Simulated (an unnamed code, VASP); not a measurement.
## Si4Ge: VASP beside the unnamed code

```
Si Ge
1.0
    -2.88369    2.88369    2.88369
     2.88369   -2.88369    2.88369
     2.88369    2.88369   -2.88369
Si Ge
4 1
Direct
  0.00000 0.65750 0.00000
  0.34250 0.34250 0.34250
  0.00000 0.00000 0.65750
  0.65750 0.00000 0.00000
  0.00000 0.00000 0.00000
```

Change from the starting cell: species swapped into the SiF4 type (I-43m, No. 217).

Alike in both runs: task relaxation of cell and atoms; functional PBE; k mesh 4 × 4 × 4; occupations gaussian, width 0.2 eV; no spin polarisation.

```csv
,VASP,unnamed code
version,VASP 6.6.1,unnamed code
potentials or method,"VASP PAW PBE potentials, release 64 (Si, Ge_d), cutoff 500 eV","scalar-relativistic, plane waves, PAW"
valence electrons in the cell,30,30
```

```tsv
	VASP	unnamed code	unnamed code less VASP
gap on the k mesh at the Fermi level, each at its own relaxed structure (eV)	none	none	-
relaxed volume (Å³/atom)	18.92	18.70	-0.216
relaxed cell length with the largest relative difference (Å)	4.971	4.952	-0.0190
```

A gap of «none» marks a metal or a gap that the smearing closes.

The k mesh is coarse, so the values compare programs but aren't converged.

Run times:

|  | VASP | unnamed code |
| --- | --- | --- |
| wall time | not given | 4.5 s |
| run on | 1 core | 1 thread |
| processor | Intel Xeon 6975P-C (Granite Rapids) | AMD EPYC 9R45 (Zen 5) |
| launch command | `mpirun -np 1 vasp_std > vasp.out` | `dft run input.yaml --threads 1 --pin off --max-ram 2560MiB --backend cpu --events-out ev --progress --plain --runs-dir out` |

Each run was timed once on a host shared with other jobs, which can slow it. The unnamed code's time covers its whole relaxation, of 7 steps. The unnamed code was a development build.
